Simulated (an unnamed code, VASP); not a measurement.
**MgO in VASP and in the unnamed code**

POSCAR

```
MgO
1.0
    0.0000000000      2.1862541121      2.0560504775
    2.1862541121      0.0000000000      2.0560504775
    2.1862541121      2.1862541121      0.0000000000
Mg O
1 1
Direct
    0.0000000000      0.0000000000      0.0000000000
    0.5000000000      0.5000000000      0.5000000000
```

INCAR.step1

```
PREC = Accurate ; ENCUT = 920
ISMEAR = 0 ; SIGMA = 0.01
LREAL = F ; LASPH = T
NELM = 120 ; NBANDS = 15
GGA = PE ; ALGO = Normal
EDIFF = 1E-5 ; LWAVE = T
LCHARG = F ; GGA_COMPAT = F
```

Contents of INCAR.step2:

```
PREC = Accurate ; ENCUT = 920
EDIFF = 1E-6 ; ISMEAR = 0
SIGMA = 0.01 ; LREAL = F
LASPH = T ; NELM = 120
ALGO = Normal ; ISIF = 2
LWAVE = F ; LCHARG = F
METAGGA = R2SCAN ; LMIXTAU = T
NBANDS = 15 ; ISTART = 1
GGA_COMPAT = F
```

File KPOINTS:

```
Automatic mesh
0
Gamma
  10 10 10
```

Input for the unnamed code:

```yaml
crystal:
  lattice:
    - [0.0, 2.1862541121, 2.0560504775]
    - [2.1862541121, 0.0, 2.0560504775]
    - [2.1862541121, 2.1862541121, 0.0]
  atoms:
    - { symbol: Mg, position: [0.0, 0.0, 0.0] }
    - { symbol: O, position: [0.5, 0.5, 0.5] }
kpoints:
  mp_grid: { grid: [10, 10, 10] }
  band_path:
    path:
      - [0.0, 0.0, 0.0]
      - [0.5, 0.0, 0.5]
      - [0.625, 0.25, 0.625]
      - [0.375, 0.375, 0.75]
      - [0.5, 0.5, 0.5]
      - [0.5, 0.25, 0.75]
    npoints: 1
hamiltonian:
  xc: r2scan
scf:
  occupations: { method: fixed }
  n_extra_bands: 4
output:
  forces: true
  stress: true
  eigenvalues: true
```

Change from the starting cell: epitaxial_xy strain +4.0%.

Alike in both runs: task single point; functional r2SCAN; k mesh 10 × 10 × 10; no spin polarisation.

|  | VASP | unnamed code |
| --- | --- | --- |
| version | VASP 6.6.1 | unnamed code |
| potentials or method | VASP PAW PBE potentials, release 64 (Mg_sv, O) | plane waves, PAW |
| plane-wave cutoff (eV) | 920 | 500 |
| occupations | gaussian, width 0.01 eV | fixed |
| valence electrons in the cell | 16 | 16 |

VASP gave:

| Property | Result |
| --- | --- |
| gap on the k mesh at the Fermi level (eV) | 5.08 |
| pressure (GPa) | -6.7 |
| traceless stress, the component that is largest in VASP (GPa) | 7.47 |

**Question.** Which values does the unnamed code return?

**Answer.** gap on the k mesh at the Fermi level (eV): 5.06; pressure (GPa): -7.2; traceless stress, the component that is largest in VASP (GPa): 7.20.

VASP's potentials were made for PBE, not for r2SCAN.

Cost of the runs:

- unnamed code: 1.5 s of wall time on 2 threads of an AMD EPYC 7R13 (Zen 3), started by `dft run input.yaml --threads 2 --pin off --max-ram 20275MiB --backend cpu --events-out ev --progress --plain --runs-dir out`.

Each time is that of a single run on a host shared with other jobs, which can slow it. A run may also have computed things that aren't shown. The unnamed code was a development build.
